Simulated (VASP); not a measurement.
RbOs3: single point with PBE

RbOs3:

```
Rb Os
1.0
     4.13772    0.00000    0.00000
     0.00000    4.13772    0.00000
     0.00000    0.00000    4.13772
Rb Os
1 3
Cartesian
  0.0000 0.0000 0.0000
  0.0000 2.0689 2.0689
  2.0689 0.0000 2.0689
  2.0689 2.0689 0.0000
```

```yaml
Program: VASP 6.6.1
Task: single point
Functional: PBE
Potentials_or_basis: VASP PAW PBE potentials, release 64 (Rb_sv, Os)
Cutoff: 520 eV
k_mesh: 4 × 4 × 4
Occupations: gaussian, width 0.1 eV
Spin: no spin polarisation
Dipole_correction: no
Further_INCAR_settings: ALGO = Normal; EDIFF = 1e-06; NBANDS = 24
```

The pressure is 0.5 GPa. The band gap on the k mesh is zero (an odd number of electrons rules out a gap without spin polarisation).

Levels at points of the mesh, in eV from the Fermi level:
```
           k point  band 12  band 13  band 14  band 15  band 16  band 17  band 18  band 19  band 20  band 21
(0.00, 0.00, 0.00)    -0.68    -0.68    -0.68     0.91     0.91     2.03     2.51     2.51     2.51     4.44
(0.50, 0.00, 0.00)    -1.59    -1.59    -1.57    -0.79    -0.21    -0.06     0.28     0.28     1.12     2.52
(0.50, 0.50, 0.00)    -1.28    -1.20    -1.20    -0.66    -0.46    -0.18    -0.18     0.24     0.34     1.22
(0.50, 0.50, 0.50)    -0.87    -0.87    -0.87    -0.01    -0.01     0.04     2.05     2.05     2.05     4.25
```

Wall time 10 s on 1 thread of Intel(R) Xeon(R) Platinum 8488C (Sapphire Rapids), with other jobs on the host, peak memory 0.18 GiB.

Caveat: the k points lie up to 0.38 Å⁻¹ apart, too coarse for converged energies and pressures of a metal; spin-orbit coupling is left out, which moves the levels of the heavy elements.
